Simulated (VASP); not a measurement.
# BN (F-43m) in VASP: further runs

Runs on BN. Level: r2SCAN. Tasks: single point, relaxation of cell and atoms.

Program: VASP 6.6.1. These are calculated values, not measurements. Logs are shortened: lines on timing, memory, paths and dates and some standing lists are left out, and cuts for length are marked.

## 1. The cell of the first run

It takes space group F-43m (No. 216, cubic). The conventional cell has a = 3.310 Å, b = 3.310 Å, c = 3.310 Å, α = 90.00°, β = 90.00°, γ = 90.00°. Within 1.9 Å of B (site symmetry -43m) lie 4 N at 1.43 Å. Within 1.9 Å of N (site symmetry -43m) lie 4 B at 1.43 Å.

## 2. Single point, r2SCAN

Input file POSCAR:

```
BN
1.0
    0.0000000000      1.6551532084      1.6551532084
    1.6551532084      0.0000000000      1.6551532084
    1.6551532084      1.6551532084      0.0000000000
B N
1 1
Direct
    0.0000000000      0.0000000000      0.0000000000
    0.2500000000      0.2500000000      0.2500000000
```

Input file INCAR.step1:

```
ALGO = Normal
EDIFF = 1E-5
ENCUT = 660
GGA = PE
GGA_COMPAT = False
ISMEAR = 0
LASPH = True
LCHARG = False
LREAL = False
LWAVE = True
NBANDS = 11
NELM = 120
PREC = Accurate
SIGMA = 0.02
```

Input file INCAR.step2:

```
ALGO = Normal
EDIFF = 1E-6
ENCUT = 660
GGA_COMPAT = False
ISIF = 2
ISMEAR = 0
ISTART = 1
LASPH = True
LCHARG = False
LMIXTAU = True
LREAL = False
LWAVE = False
METAGGA = R2SCAN
NBANDS = 11
NELM = 120
PREC = Accurate
SIGMA = 0.02
```

Input file KPOINTS:

```
k-points
0
Gamma
  12 12 12
```

Potentials or basis: VASP PAW PBE potentials, release 64 (B, N).

Command:

```console
cat potpaw_PBE.64/B/POTCAR potpaw_PBE.64/N/POTCAR > POTCAR
cp INCAR.step1 INCAR
mpirun -np 1 vasp_std > vasp.out
cp INCAR.step2 INCAR
mpirun -np 1 vasp_std > vasp.out
```

OUTCAR:

```text
EDIFF = 1E-6
   ENCUT = 660
   ISIF = 2
   ISMEAR = 0
   ISTART = 1
   LASPH = True
   LREAL = False
   METAGGA = R2SCAN
   NELM = 120
   PREC = Accurate

 ion  position               nearest neighbor table
   1  0.000  0.000  0.000-   2 1.43   2 1.43   2 1.43   2 1.43
   2  0.250  0.250  0.250-   1 1.43   1 1.43   1 1.43   1 1.43

  LATTYP: Found a face centered cubic cell.
 ALAT       =     3.3103064168

  Lattice vectors:

 A1 = (   0.0000000000,   1.6551532084,   1.6551532084)
 A2 = (   1.6551532084,   0.0000000000,   1.6551532084)
 A3 = (   1.6551532084,   1.6551532084,   0.0000000000)

Analysis of symmetry for initial positions (statically):
=====================================================================
 Subroutine PRICEL returns:
 Original cell was already a primitive cell.

 Routine SETGRP: Setting up the symmetry group for a
 face centered cubic supercell.

 Subroutine GETGRP returns: Found 24 space group operations
 (whereof 24 operations were pure point group operations)
 out of a pool of 48 trial point group operations.

The static configuration has the point symmetry T_d .

Analysis of symmetry for dynamics (positions and initial velocities):
=====================================================================
 Subroutine PRICEL returns:
 Original cell was already a primitive cell.

 Routine SETGRP: Setting up the symmetry group for a
 face centered cubic supercell.

 Subroutine GETGRP returns: Found 24 space group operations
 (whereof 24 operations were pure point group operations)
 out of a pool of 48 trial point group operations.

The dynamic configuration has the point symmetry T_d .

 Subroutine INISYM returns: Found 24 space group operations
 (whereof 24 operations are pure point group operations),
 and found     1 'primitive' translations

----------------------------------------------------------------------------------------

                                     Primitive cell

  volume of cell :       9.0687

  direct lattice vectors                    reciprocal lattice vectors
     0.000000000  1.655153208  1.655153208    -0.302086839  0.302086839  0.302086839
     1.655153208  0.000000000  1.655153208     0.302086839 -0.302086839  0.302086839
     1.655153208  1.655153208  0.000000000     0.302086839  0.302086839 -0.302086839

  length of vectors
     2.340740115  2.340740115  2.340740115     0.523229753  0.523229753  0.523229753

  position of ions in fractional coordinates (direct lattice)
     0.000000000  0.000000000  0.000000000
     0.250000000  0.250000000  0.250000000

  ion indices of the primitive-cell ions
   primitive index   ion index
                 1           1
                 2           2

----------------------------------------------------------------------------------------

 KPOINTS: k-points

Automatic generation of k-mesh.
 Grid dimensions read from file:
 generate k-points for:   12   12   12

 Generating k-lattice:

  Cartesian coordinates                     Fractional coordinates (reciprocal lattice)
    -0.025173903  0.025173903  0.025173903     0.083333333  0.000000000  0.000000000
     0.025173903 -0.025173903  0.025173903     0.000000000  0.083333333  0.000000000
     0.025173903  0.025173903 -0.025173903     0.000000000  0.000000000  0.083333333

  Length of vectors
     0.043602479  0.043602479  0.043602479

  Shift w.r.t. Gamma in fractional coordinates (k-lattice)
     0.000000000  0.000000000  0.000000000

 Subroutine IBZKPT returns following result:
 ===========================================

 Found     72 irreducible k-points:

 Following reciprocal coordinates:
            Coordinates               Weight
  0.000000  0.000000  0.000000      1.000000
  0.083333  0.000000  0.000000      8.000000
  0.166667  0.000000  0.000000      8.000000
  0.250000  0.000000  0.000000      8.000000
  0.333333  0.000000  0.000000      8.000000
  0.416667  0.000000  0.000000      8.000000
[... 16 lines left out ...]
  0.500000  0.166667  0.000000     24.000000
 -0.416667  0.166667  0.000000     24.000000
 [... further k-points ...]
   k-points           NKPTS =     72   k-points in BZ     NKDIM =     72   number of bands    NBANDS=     11
   number of dos      NEDOS =    301   number of ions     NIONS =      2
   total plane-waves  NPLWV =   8000
   dimension x,y,z NGX =    20 NGY =   20 NGZ =   20
   dimension x,y,z NGXF=    40 NGYF=   40 NGZF=   40
   ions per type =               1   1
   NGX,Y,Z   is equivalent  to a cutoff of  14.20, 14.20, 14.20 a.u.
   NGXF,Y,Z  is equivalent  to a cutoff of  28.41, 28.41, 28.41 a.u.
 SYSTEM =  unknown system
   PREC   = accura    normal or accurate (medium, high low for compatibility)
   ISTART =      1    job   : 0-new  1-cont  2-samecut
   ICHARG =      0    charge: 1-file 2-atom 10-const
   ISPIN  =      1    spin polarized calculation?
   LNONCOLLINEAR =      F non collinear calculations
   LSORBIT =      F    spin-orbit coupling
   LASPH  =      T    aspherical Exc in radial PAW
   ENCUT  =  660.0 eV  48.51 Ry    6.96 a.u.   4.90  4.90  4.90*2*pi/ulx,y,z
   NELM   =    120;   NELMIN=  2; NELMDL=  0     # of ELM steps
   EDIFF  = 0.1E-05   stopping-criterion for ELM
   LREAL  =      F    real-space projection
   EDIFFG = 0.1E-04   stopping-criterion for IOM
   NSW    =      0    number of steps for IOM
   IBRION =     -1    ionic relax: 0-MD 1-quasi-New 2-CG
   NFREE  =      0    steps in history (QN), initial steepest desc. (CG)
   ISIF   =      2    stress and relaxation
   ISYM   =      2    0-nonsym 1-usesym 2-fastsym
   POTIM  = 0.5000    time-step for ionic-motion
   TEBEG  =    0.0;   TEEND  =   0.0 temperature during run
   PSTRESS=    0.0 pullay stress
   NELECT =       8.0000    total number of electrons
   NUPDOWN=      -1.0000    fix difference up-down
   EMIN   =  10.00;   EMAX   =-10.00  energy-range for DOS
   EFERMI =   0.00;   METHOD = LEGACY
   ISMEAR =     0;   SIGMA  =   0.02  broadening in eV -4-tet -1-fermi 0-gaus
   EFERMI_NEDOS =   21; number of points for ismear=-14 and -15
   IALGO  =     38    algorithm
   IMIX   =      4    mixing-type and parameters
     AMIX     =   0.40;   BMIX     =  1.00
     AMIX_MAG =   1.60;   BMIX_MAG =  1.00
  volume/ion in A,a.u.               =       4.53        30.60
  Fermi-wavevector in a.u.,A,eV,Ry     =   1.570085  2.967031 33.540652  2.465168
  Thomas-Fermi vector in A             =   2.671871
   LORBIT       =      0    0 simple, 1 ext, 2 COOP (PROOUT), +10 PAW based schemes
   METAGGA = R2SCAN    functional components
   LHFCALC =     F    Hartree Fock is set to
   AEXX    =    0.0000 exact exchange contribution
   IVDW    =     0    specifies the selected vdW correction
   LEPSILON=     F    determine dielectric tensor
   LRPA    =     F    only Hartree local field effects (RPA)
 non-spin polarized calculation
 Gauss-broadening in eV      SIGMA  =   0.02
  energy-cutoff  :      660.00
  volume of cell :        9.07
 maximum number of plane-waves:       360
   NGX =  9   NGY =  9   NGZ =  9

 number of electron       8.0000000 magnetization

 Free energy of the ion-electron system (eV)
  ---------------------------------------------------
  ext. energy  EPLUGINS =         0.00000000
  ---------------------------------------------------
  free energy    TOTEN  =       -18.02506338 eV

  energy without entropy =      -18.02506338  energy(sigma->0) =      -18.02506338

 E-fermi :  11.1273     XC(G=0): -15.1111

 val. band max:       10.8643938231   @ k =   0.0000   0.0000   0.0000
 cond. band min:      16.1169755611   @ k =   0.5000   0.5000   0.0000
 fundamental gap:      5.2525817380
 Fermi energy:        11.1273026892

 k-point     1 :       0.0000    0.0000    0.0000
  band No.  band energies     occupation
      1     -13.8321      2.00000
      2      10.8644      2.00000
      3      10.8644      2.00000
      4      10.8644      2.00000
      5      21.6858      0.00000
      6      21.6858      0.00000
      7      21.6858      0.00000
      8      26.8366      0.00000
      9      42.5408      0.00000
     10      43.1012      0.00000
     11      43.1012      0.00000

 k-point     2 :       0.0833    0.0000    0.0000
  band No.  band energies     occupation
      1     -13.6186      2.00000
      2       9.7106      2.00000
      3      10.6149      2.00000
      4      10.6149      2.00000
      5      22.0700      0.00000
      6      22.0700      0.00000
      7      22.2391      0.00000
      8      27.2976      0.00000
      9      40.5054      0.00000
     10      40.5054      0.00000
     11      41.2849      0.00000

 k-point     3 :       0.1667    0.0000    0.0000
  band No.  band energies     occupation
      1     -12.9833      2.00000
      2       7.0564      2.00000
      3      10.0163      2.00000
      4      10.0163      2.00000
      5      22.9359      0.00000
      6      22.9359      0.00000
      7      23.2478      0.00000
      8      28.3921      0.00000
      9      38.5738      0.00000
     10      38.5738      0.00000
     11      39.9597      0.00000

 k-point     4 :       0.2500    0.0000    0.0000
  band No.  band energies     occupation
      1     -11.9469      2.00000
      2       3.9296      2.00000
      3       9.3371      2.00000
      4       9.3371      2.00000
      5      23.6785      0.00000
      6      23.6785      0.00000
      7      24.1618      0.00000
      8      29.3911      0.00000
      9      38.2297      0.00000
     10      38.2297      0.00000
     11      39.4852      0.00000

 k-point     5 :       0.3333    0.0000    0.0000
  band No.  band energies     occupation
      1     -10.5656      2.00000
      2       0.8653      2.00000
      3       8.7657      2.00000
      4       8.7657      2.00000
      5      23.9299      0.00000
      6      23.9299      0.00000
      7      24.8891      0.00000
      8      29.8982      0.00000
      9      39.5997      0.00000
     10      39.5997      0.00000
     11      39.7414      0.00000
[... 211 lines left out ...]
 k-point    21 :       0.3333    0.1667    0.0000
  band No.  band energies     occupation
      1     -10.8009      2.00000
      2       3.2004      2.00000
      3       7.0834      2.00000
      4       7.7232      2.00000
      5      21.0046      0.00000
      6      26.4894      0.00000
      7      27.1215      0.00000
      8      27.8153      0.00000
      9      35.2849      0.00000
     10      44.1456      0.00000
     11      44.2791      0.00000

 k-point    22 :       0.4167    0.1667    0.0000
  band No.  band energies     occupation
      1      -9.3718      2.00000
      2       0.4575      2.00000
      3       6.8523      2.00000
      4       6.8704      2.00000
      5      21.3376      0.00000
      6      27.0627      0.00000
      7      27.0807      0.00000
      8      29.0315      0.00000
      9      36.3891      0.00000
     10      44.1729      0.00000
     11      45.1362      0.00000

 k-point    23 :       0.5000    0.1667    0.0000
  band No.  band energies     occupation
      1      -7.9734      2.00000
      2      -1.6952      2.00000
      3       6.0911      2.00000
      4       6.9641      2.00000
      5      21.6238      0.00000
      6      26.6046      0.00000
      7      27.5925      0.00000
      8      30.6068      0.00000
      9      36.7799      0.00000
     10      44.4017      0.00000
     11      44.7718      0.00000

 k-point    24 :      -0.4167    0.1667    0.0000
  band No.  band energies     occupation
      1      -7.6787      2.00000
      2      -2.0994      2.00000
      3       5.5455      2.00000
      4       7.3990      2.00000
      5      22.1368      0.00000
      6      26.0493      0.00000
      7      27.6252      0.00000
      8      31.5297      0.00000
      9      37.1402      0.00000
     10      41.1181      0.00000
     11      45.2966      0.00000

 [... further k-points ...]
[... 5 lines left out ...]
  --------------------------------------------------------------------------------------
  -------------------------------------------------------------------------------------
  Total        9.3106500      9.3106500      9.3106500     -0.0000000     -0.0000000      0.0000000
  in kB     1644.9245626   1644.9245626   1644.9245626     -0.0000000     -0.0000000      0.0000000
  external PRESSURE =    1644.9245626 kB  Pullay stress =       0.0000000 kB

 VOLUME and BASIS-vectors are now :
 -----------------------------------------------------------------------------
  energy-cutoff  :      660.00
  volume of cell :        9.07
      direct lattice vectors                 reciprocal lattice vectors
     0.000000000  1.655153208  1.655153208    -0.302086839  0.302086839  0.302086839
     1.655153208  0.000000000  1.655153208     0.302086839 -0.302086839  0.302086839
     1.655153208  1.655153208  0.000000000     0.302086839  0.302086839 -0.302086839

 POSITION                                       TOTAL-FORCE (eV/Angst)
 -----------------------------------------------------------------------------------
      0.00000      0.00000      0.00000         0.000000      0.000000      0.000000
      0.82758      0.82758      0.82758        -0.000000     -0.000000     -0.000000
 -----------------------------------------------------------------------------------
    total drift:                                0.000000      0.000000     -0.000000

  FREE ENERGIE OF THE ION-ELECTRON SYSTEM (eV)
  ---------------------------------------------------
  free  energy   TOTEN  =       -18.0250633838 eV

  energy  without entropy=      -18.0250633838  energy(sigma->0) =      -18.02506338
```

Run time: 40 s. Hardware: 1 thread of Intel Xeon (Emerald Rapids), shared host; peak memory 0.12 GiB.

Results:

```yaml
Free_energy: -18.0251 eV
Pressure: 164.5 GPa
Band_gap_on_the_k_mesh: 5.25 eV (least direct gap 10.82 eV)
```

Caveat: the cell stands under pressure; the PAW data sets were made with another functional, which shifts forces and pressure a little. A k mesh can miss the band edges.

(Continued in part 2 of 2.)
